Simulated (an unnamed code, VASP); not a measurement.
## One calculation of BeZn3Te4, two programs

```xyz
16
Lattice="8.5767 0.0000 0.0000 0.0000 7.3518 0.0000 0.0000 0.0000 7.0189" Properties=species:S:1:pos:R:3 pbc="T T T"
Be    4.2884    1.2489    3.5034
Be    0.0000    6.1029   -0.0061
Zn    0.0000    1.1689    3.5167
Zn    6.4427    2.4385    0.0091
Zn    2.1340    2.4385    0.0091
Zn    4.2884    6.1829    0.0072
Zn    2.1544    4.9133    3.5186
Zn    6.4224    4.9133    3.5186
Te    2.2494    2.3823    2.6821
Te    6.3274    2.3823    2.6821
Te    0.0000    1.0674    6.1909
Te    4.2884    1.2773    5.9730
Te    6.5378    4.9695    6.1916
Te    2.0390    4.9695    6.1916
Te    0.0000    6.0745    2.4635
Te    4.2884    6.2843    2.6814
```

Alike in both runs: functional PBE; k mesh 2 × 3 × 3; occupations gaussian, width 0.2 eV; no spin polarisation.

The unnamed code relaxed the structure, and its values are those at the end. VASP's run is a single point on that final structure, the one shown.

|  | VASP | unnamed code |
| --- | --- | --- |
| version | VASP 6.6.1 | unnamed code |
| potentials or method | VASP PAW PBE potentials, release 64 (Be, Zn, Te) | scalar-relativistic, plane waves, PAW |
| plane-wave cutoff (eV) | 520 | 420 |
| valence electrons in the cell | 124 | 204 |

The unnamed code gave:

```
gap on the k mesh at the Fermi level (eV) : 1.61
least direct gap on the mesh (eV)         : 1.61
pressure (GPa)                            : 0.0
rms of the force components (eV/Å)        : 0.015
```

Question: Which values does VASP return?

Answer: gap on the k mesh at the Fermi level (eV): 1.61; least direct gap on the mesh (eV): 1.61; pressure (GPa): 0.1; rms of the force components (eV/Å): 0.015.

VASP's potentials hold 124 valence electrons a cell and the unnamed code's 204, so a difference there can come from the potentials and not from the codes.

Neither program's run includes spin-orbit coupling.

Cost of the runs:

- unnamed code: 129 s of wall time on 1 thread of an Intel Xeon 6975P-C (Granite Rapids), started by `dft run input.yaml --threads 1 --pin off --max-ram 2560MiB --backend cpu --events-out ev --progress --plain --runs-dir out`.

Each time is that of a single run on a host shared with other jobs, which can slow it. The unnamed code's time covers its whole relaxation, of 5 steps. The unnamed code was a development build.
